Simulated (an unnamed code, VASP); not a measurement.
**Two plane-wave programs on Al**

```
CELL_PARAMETERS angstrom
8.10000 0.00000 0.00000
0.00000 8.10000 0.00000
0.00000 0.00000 8.10000
ATOMIC_POSITIONS crystal
Al 0.49990 0.00198 0.00201
Al 0.74718 0.24939 0.00209
Al 0.74725 0.00199 0.24935
Al 0.99984 0.99872 0.99876
Al 0.25262 0.24934 0.00214
Al 0.49982 0.49677 0.00201
Al 0.75038 0.74943 0.99877
Al 0.25250 0.00188 0.24938
Al 0.74724 0.49686 0.24935
Al 0.49986 0.00201 0.49667
Al 0.74726 0.24950 0.49665
Al 0.75051 0.99910 0.74929
Al 0.99989 0.49986 0.99879
Al 0.24929 0.74930 0.99890
Al 0.99997 0.24928 0.24928
Al 0.25253 0.49664 0.24949
Al 0.49981 0.74935 0.24939
Al 0.99993 0.99879 0.49986
Al 0.25266 0.24934 0.49678
Al 0.49999 0.49683 0.49677
Al 0.75052 0.74950 0.50001
Al 0.24919 0.99875 0.74944
Al 0.49978 0.24941 0.74935
Al 0.75039 0.49996 0.74944
Al 0.99985 0.74922 0.24934
Al 0.99988 0.49983 0.49995
Al 0.24923 0.74933 0.50005
Al 0.99995 0.24939 0.74940
Al 0.24933 0.50003 0.74941
Al 0.49988 0.74952 0.74936
Al 0.99976 0.74929 0.74941
```

Alike in both runs: functional PBE; k mesh 3 × 3 × 3; occupations fermi-dirac, width 0.15 eV; no spin polarisation.

The unnamed code relaxed the structure, and its values are those at the end. VASP's run is a single point on that final structure, the one shown.

|  | VASP | unnamed code |
| --- | --- | --- |
| version | VASP 6.6.1 | unnamed code |
| potentials or method | VASP PAW PBE potentials, release 64 (Al) | scalar-relativistic, plane waves, PAW |
| plane-wave cutoff (eV) | 520 | 420 |
| valence electrons in the cell | 93 | 93 |

|  | VASP | unnamed code | unnamed code less VASP |
| --- | --- | --- | --- |
| rms of the force components (eV/Å) | 0.003 | 0.001 | -0.0018 |

Cost of the runs:

- unnamed code: 29 s of wall time on 4 threads of an Arm Neoverse V2, started by `dft run input.yaml --threads 4 --pin off --max-ram 10240MiB --backend cpu --events-out ev --progress --plain --runs-dir out`.

Each time is that of a single run on a shared host, so it is rough. The unnamed code's time covers its whole relaxation, of 3 steps. The unnamed code was a development build.
